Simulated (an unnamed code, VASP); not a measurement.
**Two plane-wave programs on Ge**

Contents of POSCAR:

```
Ge
1.0
    4.0128347834      0.0000000000      0.0000000000
   -2.0064173917      3.4752168636      0.0000000000
    0.0000000000      0.0000000000     25.6485141116
Ge
8
Direct
    0.3333333333      0.6666666667      0.2924146002
    0.0000000000      0.0000000000      0.3243508156
    0.0000000000      0.0000000000      0.4201594616
    0.6666666667      0.3333333333      0.4520956770
    0.6666666667      0.3333333333      0.5479043230
    0.3333333333      0.6666666667      0.5798405384
    0.3333333333      0.6666666667      0.6756491844
    0.0000000000      0.0000000000      0.7075853998
```

The input INCAR.step1:

```
PREC     = Accurate       # precision mode
ENCUT    = 450            # plane-wave cutoff, eV
ISMEAR   = -1             # smearing method
SIGMA    = 0.3            # smearing width, eV
LREAL    = F              # projectors in reciprocal space
LASPH    = T              # aspherical terms in the spheres
NELM     = 120            # most SCF steps
LDIPOL   = T            
IDIPOL   = 3            
DIPOL    = 0.5 0.5 0.500
NBANDS   = 66             # bands
GGA      = PE             # functional
ALGO     = Normal         # electronic algorithm
EDIFF    = 1E-5           # SCF threshold, eV
LWAVE    = T              # write WAVECAR
LCHARG   = F              # write CHGCAR
GGA_COMPAT= F            
NELMDL   = -8
```

File INCAR.step2:

```
PREC     = Accurate       # precision mode
ENCUT    = 450            # plane-wave cutoff, eV
EDIFF    = 1E-6           # SCF threshold, eV
ISMEAR   = -1             # smearing method
SIGMA    = 0.3            # smearing width, eV
LREAL    = F              # projectors in reciprocal space
LASPH    = T              # aspherical terms in the spheres
NELM     = 120            # most SCF steps
ALGO     = Normal         # electronic algorithm
ISIF     = 2              # what is computed and relaxed
LWAVE    = F              # write WAVECAR
LCHARG   = F              # write CHGCAR
LDIPOL   = T            
IDIPOL   = 3            
DIPOL    = 0.5 0.5 0.500
METAGGA  = R2SCAN         # meta-GGA
LMIXTAU  = T            
NBANDS   = 66             # bands
ISTART   = 1            
GGA_COMPAT= F
```

File KPOINTS:

```
regular mesh
0
Gamma
  9 9 1
```

Input for the unnamed code:

```yaml
crystal:
  lattice:
    - [4.0128347834, 0.0, 0.0]
    - [-2.0064173917, 3.4752168636, 0.0]
    - [0.0, 0.0, 25.6485141116]
  atoms:
    - { symbol: Ge, position: [0.3333333333, 0.6666666667, 0.2924146002] }
    - { symbol: Ge, position: [0.0, 0.0, 0.3243508156] }
    - { symbol: Ge, position: [0.0, 0.0, 0.4201594616] }
    - { symbol: Ge, position: [0.6666666667, 0.3333333333, 0.452095677] }
    - { symbol: Ge, position: [0.6666666667, 0.3333333333, 0.547904323] }
    - { symbol: Ge, position: [0.3333333333, 0.6666666667, 0.5798405384] }
    - { symbol: Ge, position: [0.3333333333, 0.6666666667, 0.6756491844] }
    - { symbol: Ge, position: [0.0, 0.0, 0.7075853998] }
basis:
  ecutwfc: 500
kpoints:
  mp_grid: { grid: [9, 9, 1] }
hamiltonian:
  xc: r2scan
scf:
  occupations: { method: fermi_dirac, width: 0.3 }
output:
  forces: true
  stress: true
  eigenvalues: true
efield:
  axis: 3
  dipole_correction: true
  ramp_width: 0.04
```

Alike in both runs: task single point; functional r2SCAN; k mesh 9 × 9 × 1; occupations fermi-dirac, width 0.3 eV; no spin polarisation.

```csv
,VASP,unnamed code
version,VASP 6.6.1,unnamed code
potentials or method,"VASP PAW PBE potentials, release 64 (Ge_d)","scalar-relativistic, plane waves, PAW"
plane-wave cutoff (eV),450,500
valence electrons in the cell,112,112
```

```csv
,VASP,unnamed code,unnamed code less VASP
gap on the k mesh at the Fermi level (eV),none,none,-
rms of the force components (eV/Å),0.088,0.088,+0.0002
```

VASP's potentials were made for PBE, not for r2SCAN. Atom by atom the forces differ by 0.002 eV/Å (rms over components). A gap of «none» marks a metal or a gap that the smearing closes. With one functional, cell and mesh, what is left measures potentials, basis and numerics.

Time and hardware:

|  | unnamed code | VASP |
| --- | --- | --- |
| wall time | 68 s | not given |
| run on | 1 thread | 1 core |
| processor | Arm Neoverse V2 | AMD EPYC 9R45 (Zen 5) |
| launch command | `dft run input.yaml --threads 1 --pin off --max-ram 2560MiB --backend cpu --events-out ev --progress --plain --runs-dir out` | `mpirun -np 1 vasp_std > vasp.out` |

Each run was timed once on a shared host, so it is rough. A time includes anything else that the run computed. The unnamed code was a development build. These times show the scale of the cost.
